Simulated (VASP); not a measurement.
C, 2 atoms in the cell. The structure is cubic, space group Fd-3m (No. 227). The conventional cell has a = 3.532 Å, b = 3.532 Å, c = 3.532 Å, α = 90.00°, β = 90.00°, γ = 90.00°. C (site symmetry -43m) has 4 C at 1.53 Å within 2.0 Å. 

* Program: VASP 6.6.1
* Task: relaxation of cell and atoms
* Functional: LDA
* Potentials or basis: VASP PAW LDA potentials, release 64 (C)
* Cutoff: 600 eV
* k mesh: 12 × 12 × 12
* Occupations: gaussian, width 0.02 eV
* Spin: no spin polarisation
* Dipole correction: no
* Further INCAR settings: ALGO = Normal; EDIFF = 1e-07; IBRION = 2; EDIFFG = -0.005; NSW = 100; ISIF = 3

Potentials or basis: VASP PAW LDA potentials, release 64 (C).

Command:

```bash
$ cat potpaw_LDA.64/C/POTCAR > POTCAR
$ mpirun -np 1 vasp_std > vasp.out
```

Hardware: 1 thread of Intel Xeon 8481C (shared host).

Task: How long does it take, and how much memory?

Result: Run time: 12 s on 1 thread of Intel Xeon 8481C (shared host), peak memory 0.11 GiB. Counts: scf iterations 20, k points 72, ion steps 3.
